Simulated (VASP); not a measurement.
Here is a VASP 6.6.1 calculation.

The input INCAR:

```
SYSTEM = Re
  ALGO = Normal
  EDIFF = 1E-7
  EDIFFG = -0.001
  ENCUT = 600
  GGA_COMPAT = .False.
  IBRION = 2
  ISIF = 3
  ISMEAR = -1
  LASPH = .True.
  LCHARG = .False.
  LREAL = .False.
  LWAVE = .False.
  NELM = 120
  NELMIN = 4
  NSW = 80
  PREC = Accurate
  SIGMA = 0.15
```

The input KPOINTS:

```
k-points
0
Gamma
  16 16 16
  0 0 0
```

File POSCAR:

```
Re
1.0
   -1.5344824217      1.5344824217      1.5344824217
    1.5344824217     -1.5344824217      1.5344824217
    1.5344824217      1.5344824217     -1.5344824217
Re
1
Direct
    0.0000000000      0.0000000000      0.0000000000
```

Potentials or basis: VASP PAW LDA potentials, release 64 (Re).

Command:

```sh
$ cat potpaw_LDA.64/Re/POTCAR > POTCAR
$ mpirun -np 1 vasp_std > vasp.out
```

(1) What does it give for the relaxed volume?

(2) Predict the space group after relaxing (to 0.1 Å).

(3) What does it give for the band gap on the k mesh?

Answers

(1) 14.54 Å³/atom.

(2) Im-3m (No. 229).

(3) zero (an odd number of electrons rules out a gap without spin polarisation).

Caveat: spin-orbit coupling is left out, which moves the levels of the heavy elements.

Time and hardware: the LDA cell relaxation behind this needed 2 min on one MPI rank of AMD EPYC (Zen 3). The host was shared with other jobs, which can slow a run.
